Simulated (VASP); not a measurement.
Set up this calculation in VASP 6.6.1, as the native input.

- Task: single point
- Functional: PBE0
- Potentials or basis: VASP PAW PBE potentials, release 64 (Hf_pv, Mo_sv, C)
- Cutoff: 520 eV
- k mesh: 6 × 6 × 4
- Occupations: fermi-dirac, width 0.05 eV
- Spin: no spin polarisation
- Dipole correction: no
- Grid for exact exchange (PRECFOCK): Normal
- Further INCAR settings: ALGO = Normal; EDIFF = 1e-06; NBANDS = 24
- Share of exact exchange: 0.25

The system is HfMoC2.

```xyz
4
Lattice="3.1589 0.0000 0.0000 0.0000 3.1589 0.0000 0.0000 0.0000 4.4796" Properties=species:S:1:pos:R:3 pbc="T T T"
Hf    0.0000    0.0000    0.0000
Mo    1.5794    1.5794    2.2398
C     1.5794    1.5794    0.0000
C     0.0000    0.0000    2.2398
```

These files were run (other wordings do the same):

POSCAR

```
HfMoC2
1.0
    3.1588638166      0.0000000000      0.0000000000
    0.0000000000      3.1588638166      0.0000000000
    0.0000000000      0.0000000000      4.4796176840
Hf Mo C
1 1 2
Direct
    0.0000000000      0.0000000000      0.0000000000
    0.5000000000      0.5000000000      0.5000000000
    0.5000000000      0.5000000000      0.0000000000
    0.0000000000      0.0000000000      0.5000000000
```

INCAR.step1

```
SYSTEM = HfMoC2
PREC = Accurate
ENCUT = 520
EDIFF = 1E-5
ISMEAR = -1
SIGMA = 0.05
LREAL = .FALSE.
LASPH = .TRUE.
NELM = 100
ALGO = Normal
ISIF = 2
LWAVE = .TRUE.
LCHARG = .FALSE.
NBANDS = 24
GGA = PE
KPAR = 4
```

INCAR.step2

```
SYSTEM = HfMoC2
PREC = Accurate
ENCUT = 520
EDIFF = 1E-6
ISMEAR = -1
SIGMA = 0.05
LREAL = .FALSE.
LASPH = .TRUE.
NELM = 100
ALGO = Normal
ISIF = 2
LWAVE = .FALSE.
LCHARG = .FALSE.
GGA = PE
LHFCALC = .TRUE.
AEXX = 0.25
PRECFOCK = Normal
NBANDS = 24
ISTART = 1
KPAR = 4
```

KPOINTS

```
regular mesh
0
G
  6 6 4
  0 0 0
```

Potentials or basis: VASP PAW PBE potentials, release 64 (Hf_pv, Mo_sv, C).

Launch:

```console
$ cat potpaw_PBE.64/Hf_pv/POTCAR potpaw_PBE.64/Mo_sv/POTCAR potpaw_PBE.64/C/POTCAR > POTCAR
$ cp INCAR.step1 INCAR
$ mpirun -np 4 vasp_std > vasp.out
$ cp INCAR.step2 INCAR
$ mpirun -np 4 vasp_std > vasp.out
```

It gave:

```json
{
 "Pressure": "-1.7 GPa",
 "Band gap on the k mesh": "zero (bands 16 and 17 overlap by 3.51 eV)"
}
```

Caveat: the PAW data sets were made with another functional, which shifts forces and pressure a little; spin-orbit coupling is left out, which moves the levels of the heavy elements.

Wall time 17 min on 4 MPI ranks on Intel(R) Xeon(R) 6975P-C (Granite Rapids) (shared host), peak memory 0.2 GiB a rank.
